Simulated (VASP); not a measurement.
# Ta (Fm-3m) in VASP: single point with HSE06

Aim: the single point of Ta with HSE06.

Everything below comes from runs of VASP 6.6.1. Logs are shortened: lines on timing, memory, paths and dates and some standing lists are left out, and cuts for length are marked.

### 1 The cell of the first run

The structure is cubic, space group Fm-3m (No. 225). The conventional cell has a = 4.214 Å, b = 4.214 Å, c = 4.214 Å, α = 90.00°, β = 90.00°, γ = 90.00°. Ta (site symmetry m-3m) has 12 Ta at 2.98 Å within 3.9 Å.

This isn't the form of Ta at room conditions, which is bcc.

### 2 Single point, HSE06 (18.70 Å³/atom)

POSCAR

```
Ta
1.0
    0.0000000000      2.1067889771      2.1067889771
    2.1067889771      0.0000000000      2.1067889771
    2.1067889771      2.1067889771      0.0000000000
Ta
1
Direct
    0.0000000000      0.0000000000      0.0000000000
```

INCAR.step1

```
PREC = Accurate
ENCUT = 400
EDIFF = 1E-5
ISMEAR = 0
SIGMA = 0.05
LREAL = False
LASPH = True
NELM = 120
ALGO = Normal
ISIF = 2
LWAVE = True
GGA = PE
NBANDS = 12
GGA_COMPAT = False
```

INCAR.step2

```
PREC = Accurate
ENCUT = 400
EDIFF = 1E-6
ISMEAR = 0
SIGMA = 0.05
LREAL = False
LASPH = True
NELM = 120
ALGO = Normal
ISIF = 2
LWAVE = False
LCHARG = True
GGA = PE
LHFCALC = True
HFSCREEN = 0.2079
PRECFOCK = Normal
LELF = True
LVHAR = True
ISTART = 1
NBANDS = 12
GGA_COMPAT = False
```

KPOINTS

```
Automatic mesh
0
Gamma
  8 8 8
```

Potentials or basis: VASP PAW PBE potentials, release 64 (Ta_sv_GW).

Run with:

```bash
> cat potpaw_PBE.64/Ta_sv_GW/POTCAR > POTCAR
> cp INCAR.step1 INCAR
> mpirun -np 1 vasp_std > vasp.out
> cp INCAR.step2 INCAR
> mpirun -np 1 vasp_std > vasp.out
```

OUTCAR:

```text
PREC = Accurate
   ENCUT = 400
   EDIFF = 1E-6
   ISMEAR = 0
   LREAL = False
   LASPH = True
   NELM = 120
   ISIF = 2
   GGA = PE
   LHFCALC = True
   HFSCREEN = 0.2079
   PRECFOCK = Normal
   ISTART = 1

 ion  position               nearest neighbor table
   1  0.000  0.000  0.000-

  LATTYP: Found a face centered cubic cell.
 ALAT       =     4.2135779542

  Lattice vectors:

 A1 = (   0.0000000000,   2.1067889771,   2.1067889771)
 A2 = (   2.1067889771,   0.0000000000,   2.1067889771)
 A3 = (   2.1067889771,   2.1067889771,   0.0000000000)

Analysis of symmetry for initial positions (statically):
=====================================================================
 Subroutine PRICEL returns:
 Original cell was already a primitive cell.

 Routine SETGRP: Setting up the symmetry group for a
 face centered cubic supercell.

 Subroutine GETGRP returns: Found 48 space group operations
 (whereof 48 operations were pure point group operations)
 out of a pool of 48 trial point group operations.

The static configuration has the point symmetry O_h .

Analysis of symmetry for dynamics (positions and initial velocities):
=====================================================================
 Subroutine PRICEL returns:
 Original cell was already a primitive cell.

 Routine SETGRP: Setting up the symmetry group for a
 face centered cubic supercell.

 Subroutine GETGRP returns: Found 48 space group operations
 (whereof 48 operations were pure point group operations)
 out of a pool of 48 trial point group operations.

The dynamic configuration has the point symmetry O_h .

 Subroutine INISYM returns: Found 48 space group operations
 (whereof 48 operations are pure point group operations),
 and found     1 'primitive' translations

----------------------------------------------------------------------------------------

                                     Primitive cell

  volume of cell :      18.7022

  direct lattice vectors                    reciprocal lattice vectors
     0.000000000  2.106788977  2.106788977    -0.237327993  0.237327993  0.237327993
     2.106788977  0.000000000  2.106788977     0.237327993 -0.237327993  0.237327993
     2.106788977  2.106788977  0.000000000     0.237327993  0.237327993 -0.237327993

  length of vectors
     2.979449544  2.979449544  2.979449544     0.411064142  0.411064142  0.411064142

  position of ions in fractional coordinates (direct lattice)
     0.000000000  0.000000000  0.000000000

  ion indices of the primitive-cell ions
   primitive index   ion index
                 1           1

----------------------------------------------------------------------------------------

 KPOINTS: Automatic mesh

Automatic generation of k-mesh.
 Grid dimensions read from file:
 generate k-points for:    8    8    8

 Generating k-lattice:

  Cartesian coordinates                     Fractional coordinates (reciprocal lattice)
    -0.029665999  0.029665999  0.029665999     0.125000000  0.000000000  0.000000000
     0.029665999 -0.029665999  0.029665999     0.000000000  0.125000000  0.000000000
     0.029665999  0.029665999 -0.029665999     0.000000000  0.000000000  0.125000000

  Length of vectors
     0.051383018  0.051383018  0.051383018

  Shift w.r.t. Gamma in fractional coordinates (k-lattice)
     0.000000000  0.000000000  0.000000000

 Subroutine IBZKPT returns following result:
 ===========================================

 Found     29 irreducible k-points:

 Following reciprocal coordinates:
            Coordinates               Weight
  0.000000  0.000000  0.000000      1.000000
  0.125000  0.000000  0.000000      8.000000
  0.250000  0.000000  0.000000      8.000000
  0.375000  0.000000  0.000000      8.000000
  0.500000  0.000000  0.000000      4.000000
  0.125000  0.125000  0.000000      6.000000
[... 16 lines left out ...]
  0.500000  0.250000  0.125000     48.000000
 -0.375000  0.250000  0.125000     24.000000
 [... further k-points ...]
   k-points           NKPTS =     29   k-points in BZ     NKDIM =    512   number of bands    NBANDS=     12
   number of dos      NEDOS =    301   number of ions     NIONS =      1
   total plane-waves  NPLWV =   8000
   dimension x,y,z NGX =    20 NGY =   20 NGZ =   20
   dimension x,y,z NGXF=    40 NGYF=   40 NGZF=   40
   ions per type =               1
   NGX,Y,Z   is equivalent  to a cutoff of  11.16, 11.16, 11.16 a.u.
   NGXF,Y,Z  is equivalent  to a cutoff of  22.32, 22.32, 22.32 a.u.
 SYSTEM =  unknown system
   PREC   = accura    normal or accurate (medium, high low for compatibility)
   ISTART =      1    job   : 0-new  1-cont  2-samecut
   ICHARG =      0    charge: 1-file 2-atom 10-const
   ISPIN  =      1    spin polarized calculation?
   LNONCOLLINEAR =      F non collinear calculations
   LSORBIT =      F    spin-orbit coupling
   LASPH  =      T    aspherical Exc in radial PAW
   ENCUT  =  400.0 eV  29.40 Ry    5.42 a.u.   4.86  4.86  4.86*2*pi/ulx,y,z
   NELM   =    120;   NELMIN=  2; NELMDL=  0     # of ELM steps
   EDIFF  = 0.1E-05   stopping-criterion for ELM
   LREAL  =      F    real-space projection
   EDIFFG = 0.1E-04   stopping-criterion for IOM
   NSW    =      0    number of steps for IOM
   IBRION =     -1    ionic relax: 0-MD 1-quasi-New 2-CG
   NFREE  =      0    steps in history (QN), initial steepest desc. (CG)
   ISIF   =      2    stress and relaxation
   ISYM   =      3    0-nonsym 1-usesym 2-fastsym
   POTIM  = 0.5000    time-step for ionic-motion
   TEBEG  =    0.0;   TEEND  =   0.0 temperature during run
   PSTRESS=    0.0 pullay stress
   NELECT =      13.0000    total number of electrons
   NUPDOWN=      -1.0000    fix difference up-down
   EMIN   =  10.00;   EMAX   =-10.00  energy-range for DOS
   EFERMI =   0.00;   METHOD = LEGACY
   ISMEAR =     0;   SIGMA  =   0.05  broadening in eV -4-tet -1-fermi 0-gaus
   EFERMI_NEDOS =   21; number of points for ismear=-14 and -15
   IALGO  =     38    algorithm
   IMIX   =      1    mixing-type and parameters
     AMIX     =   0.40;   BMIX     =  1.00
     AMIX_MAG =   1.60;   BMIX_MAG =  1.00
  volume/ion in A,a.u.               =      18.70       126.21
  Fermi-wavevector in a.u.,A,eV,Ry     =   1.450190  2.740462 28.613747  2.103051
  Thomas-Fermi vector in A             =   2.567830
   LORBIT       =      0    0 simple, 1 ext, 2 COOP (PROOUT), +10 PAW based schemes
   GGA     = PE    functional components
   LHFCALC =     T    Hartree Fock is set to
   PRECFOCK=normal    Normal, Fast or Accurate (Low or Medium for compatibility)
   ENCUT4O =  -1.0   cutoff for four orbital integrals eV
   NKREDX  =     1    reduce k-point grid by
   NKREDY  =     1    reduce k-point grid by
   NKREDZ  =     1    reduce k-point grid by
   AEXX    =    0.2500 exact exchange contribution
   HFSCREEN=    0.2079 screening length (either q_TF or 0.3 A-1)
   HFSCREENC=   0.2079 screening length for correlation (either q_TF or 0.3 A-1)
   ENCUTFOCK=  -1.0 apply spherical cutoff to Coloumb kernel
   IVDW    =     0    specifies the selected vdW correction
   LEPSILON=     F    determine dielectric tensor
   LRPA    =     F    only Hartree local field effects (RPA)
 non-spin polarized calculation
 Gauss-broadening in eV      SIGMA  =   0.05
  energy-cutoff  :      400.00
  volume of cell :       18.70
 maximum number of plane-waves:       347
  NGX = 16; NGY = 16; NGZ = 16

 number of electron      13.0000001 magnetization

 Free energy of the ion-electron system (eV)
  ---------------------------------------------------
  ext. energy  EPLUGINS =         0.00000000
  ---------------------------------------------------
  free energy    TOTEN  =       -15.49892202 eV

  energy without entropy =      -15.49754895  energy(sigma->0) =      -15.49823549

 E-fermi :  10.3735     XC(G=0): -10.4663

 val. band max:       10.3226343381   @ k =   0.1250   0.0000   0.0000
 cond. band min:      10.4057958983   @ k =   0.3750   0.2500   0.0000
 fundamental gap:      0.0831615602
 Fermi energy:        10.3735044903

 k-point     1 :       0.0000    0.0000    0.0000
  band No.  band energies     occupation
      1     -61.4293      2.00000
      2     -25.8347      2.00000
      3     -25.8347      2.00000
      4     -25.8346      2.00000
      5       0.9054      2.00000
      6      10.9846      0.00000
      7      10.9846      0.00000
      8      10.9846      0.00000
      9      14.5515      0.00000
     10      14.5515      0.00000
     11      22.9852      0.00000
     12      28.1712      0.00000

 k-point     2 :       0.1250    0.0000    0.0000
  band No.  band energies     occupation
      1     -61.4142      2.00000
      2     -26.0166      2.00000
      3     -25.8562      2.00000
      4     -25.8562      2.00000
      5       1.5859      2.00000
      6      10.3226      1.84980
      7      11.2809      0.00000
      8      11.2809      0.00000
      9      14.2784      0.00000
     10      14.2784      0.00000
     11      24.2615      0.00000
     12      26.1583      0.00000

 k-point     3 :       0.2500    0.0000    0.0000
  band No.  band energies     occupation
      1     -61.3775      2.00000
      2     -26.4402      2.00000
      3     -25.9078      2.00000
      4     -25.9078      2.00000
      5       3.2478      2.00000
      6       9.3662      2.00000
      7      11.5018      0.00000
      8      11.5018      0.00000
      9      14.4668      0.00000
     10      14.4668      0.00000
     11      23.3140      0.00000
     12      27.2104      0.00000

 k-point     4 :       0.3750    0.0000    0.0000
  band No.  band energies     occupation
      1     -61.3395      2.00000
      2     -26.8439      2.00000
      3     -25.9584      2.00000
      4     -25.9584      2.00000
      5       4.5903      2.00000
      6       9.6949      2.00000
      7      11.0739      0.00000
      8      11.0739      0.00000
      9      15.8983      0.00000
     10      15.8983      0.00000
     11      21.7649      0.00000
     12      24.8044      0.00000

 k-point     5 :       0.5000    0.0000    0.0000
  band No.  band energies     occupation
      1     -61.3238      2.00000
      2     -27.0066      2.00000
      3     -25.9789      2.00000
      4     -25.9789      2.00000
      5       4.8628      2.00000
      6      10.5930      0.00000
      7      10.8289      0.00000
      8      10.8289      0.00000
      9      16.8488      0.00000
     10      16.8488      0.00000
     11      21.2213      0.00000
     12      22.6742      0.00000
[... 228 lines left out ...]
      1     -61.2892      2.00000
      2     -26.9213      2.00000
      3     -26.2280      2.00000
      4     -26.2280      2.00000
      5       5.2610      2.00000
      6       6.2364      2.00000
      7      13.2143      0.00000
      8      16.9812      0.00000
      9      17.5105      0.00000
     10      17.5105      0.00000
     11      22.0524      0.00000
     12      22.0524      0.00000

 k-point    22 :       0.3750    0.2500    0.1250
  band No.  band energies     occupation
      1     -61.3482      2.00000
      2     -26.5371      2.00000
      3     -26.1179      2.00000
      4     -25.9762      2.00000
      5       4.6704      2.00000
      6       8.3381      2.00000
      7      10.4593      0.01529
      8      13.1571      0.00000
      9      13.2039      0.00000
     10      16.4549      0.00000
     11      25.1005      0.00000
     12      28.1993      0.00000

 k-point    23 :       0.5000    0.2500    0.1250
  band No.  band energies     occupation
      1     -61.3178      2.00000
      2     -26.7491      2.00000
      3     -26.2463      2.00000
      4     -26.0391      2.00000
      5       6.1521      2.00000
      6       8.3955      2.00000
      7       9.4335      2.00000
      8      12.6422      0.00000
      9      15.1423      0.00000
     10      18.0648      0.00000
     11      22.3349      0.00000
     12      26.5212      0.00000

 k-point    24 :      -0.3750    0.2500    0.1250
  band No.  band energies     occupation
      1     -61.3063      2.00000
      2     -26.8402      2.00000
      3     -26.2881      2.00000
      4     -26.0732      2.00000
      5       6.5396      2.00000
      6       8.3555      2.00000
      7       9.8122      2.00000
      8      12.3202      0.00000
      9      16.2070      0.00000
     10      19.0134      0.00000
     11      20.0897      0.00000
     12      26.0840      0.00000

 [... further k-points ...]

------------------------ aborting loop because EDIFF is reached ----------------------------------------

  FORCE on cell =-STRESS in cart. coord.  units (eV):
  Direction    XX          YY          ZZ          XY          YZ          ZX
  --------------------------------------------------------------------------------------
  -------------------------------------------------------------------------------------
  Total       -0.3801863     -0.3801863     -0.3801863      0.0000000      0.0000000     -0.0000000
  in kB      -32.5697101    -32.5697101    -32.5697101      0.0000000      0.0000000     -0.0000000
  external PRESSURE =     -32.5697101 kB  Pullay stress =       0.0000000 kB

 VOLUME and BASIS-vectors are now :
 -----------------------------------------------------------------------------
  energy-cutoff  :      400.00
  volume of cell :       18.70
      direct lattice vectors                 reciprocal lattice vectors
     0.000000000  2.106788977  2.106788977    -0.237327993  0.237327993  0.237327993
     2.106788977  0.000000000  2.106788977     0.237327993 -0.237327993  0.237327993
     2.106788977  2.106788977  0.000000000     0.237327993  0.237327993 -0.237327993

 POSITION                                       TOTAL-FORCE (eV/Angst)
 -----------------------------------------------------------------------------------
      0.00000      0.00000      0.00000         0.000000      0.000000     -0.000000
 -----------------------------------------------------------------------------------
    total drift:                               -0.000018     -0.000024     -0.000024

  FREE ENERGIE OF THE ION-ELECTRON SYSTEM (eV)
  ---------------------------------------------------
  free  energy   TOTEN  =       -15.4989220246 eV

  energy  without entropy=      -15.4975489485  energy(sigma->0) =      -15.49823549
```

Run time: 15 min. Hardware: 1 thread of Intel Xeon 6975P-C (Granite Rapids), shared host; peak memory 0.24 GiB.

Results:

```
Free energy            : -15.4989 eV
Pressure               : -3.3 GPa
Band gap on the k mesh : zero (an odd number of electrons rules out a gap without spin polarisation)
```

Caveat: the cell stands under tension; the PAW data sets were made with another functional, which shifts forces and pressure a little; spin-orbit coupling is left out, which moves the levels of the heavy elements.

The gap in the log of VASP goes by the Fermi energy; the results here count the filled bands.